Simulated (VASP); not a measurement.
Here is a VASP 6.6.1 calculation.

Contents of INCAR:

```
SYSTEM = SiC
PREC = Accurate
ENCUT = 600
EDIFF = 1E-6
ISMEAR = 0
SIGMA = 0.1
LREAL = .False.
LASPH = .True.
NELM = 120
ALGO = Normal
ISIF = 2
LWAVE = .False.
LCHARG = .False.
GGA = CA
NBANDS = 11
GGA_COMPAT = .False.
```

File KPOINTS:

```
Automatic mesh
0
Gamma
  8 8 8
  0 0 0
```

File POSCAR:

```
SiC
1.0
    0.0000000000      2.1790000000      2.1790000000
    2.1790000000      0.0000000000      2.1790000000
    2.1790000000      2.1790000000      0.0000000000
Si C
1 1
Direct
    0.0000000000      0.0000000000      0.0000000000
    0.2500000000      0.2500000000      0.2500000000
```

Potentials or basis: VASP PAW LDA potentials, release 64 (Si, C).

Command:

```sh
$ cat potpaw_LDA.64/Si/POTCAR potpaw_LDA.64/C/POTCAR > POTCAR
$ mpirun -np 1 vasp_std > vasp.out
```

(1) Predict the pressure.

(2) Estimate the band gap on the k mesh.

## Answers

(1) -4.2 GPa.

(2) 1.30 eV (least direct gap 4.50 eV).

Caveat: the cell stands under tension.

Time and hardware: the LDA single point behind this (2 atoms in its input) needed 7.4 s on one MPI rank of Intel Xeon 8481C. The host was shared, so the time is rough.
